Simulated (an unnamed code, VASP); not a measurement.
# Two plane-wave programs on Si4NiPt3

```
CELL_PARAMETERS angstrom
4.72957 -0.00849 -0.05292
-0.00849 4.80259 0.08760
-0.05467 0.09050 4.98042
ATOMIC_POSITIONS crystal
Si 0.96349 0.01489 0.13186
Si 0.49233 0.51936 0.19315
Si 0.49595 0.00100 0.82567
Si 0.99433 0.47544 0.84322
Ni 0.98746 0.99214 0.68154
Pt 0.50702 0.48383 0.69935
Pt 0.51643 0.99852 0.32309
Pt 0.04297 0.51481 0.30212
```

Change from the starting cell: cell x1, atoms moved at random (sigma 0.1 Å) and cell strained at random (1.5 %), then relaxed without symmetry.

Alike in both runs: task relaxation of cell and atoms; functional PBE; k mesh 4 × 4 × 4; occupations gaussian, width 0.2 eV; no spin polarisation.

```csv
,VASP,unnamed code
version,VASP 6.6.1,unnamed code
potentials or method,"VASP PAW PBE potentials, release 64 (Si, Ni, Pt)","scalar-relativistic, plane waves, PAW"
plane-wave cutoff (eV),600,420
valence electrons in the cell,56,88
```

|  | VASP | unnamed code | unnamed code less VASP |
| --- | --- | --- | --- |
| gap on the k mesh at the Fermi level, each at its own relaxed structure (eV) | none | none | - |
| relaxed volume (Å³/atom) | 14.13 | 14.13 | +0.001 |
| relaxed length of the cell vector where the two differ most in proportion (Å) | 4.949 | 4.945 | -0.0040 |

A gap of «none» marks a metal or a gap that the smearing closes. VASP's potentials hold 56 valence electrons a cell and the unnamed code's 88, so a difference there can come from the potentials and not from the codes.

Spin-orbit coupling is off throughout.

How long it took:

|  | VASP | unnamed code |
| --- | --- | --- |
| wall time | not given | 56 s |
| run on | 1 core | 4 threads |
| processor | Intel Xeon 6975P-C (Granite Rapids) | Intel Xeon Platinum 8175M (Skylake/Cascade Lake) |
| launch command | `mpirun -np 1 vasp_std > vasp.out` | `dft run input.yaml --threads 4 --pin off --max-ram 8192MiB --backend cpu --events-out ev --progress --plain --runs-dir out` |

Each run was timed once on a shared host, so it is rough. The unnamed code's time covers its whole relaxation, of 8 steps. The unnamed code was a development build. These times show the scale of the cost.
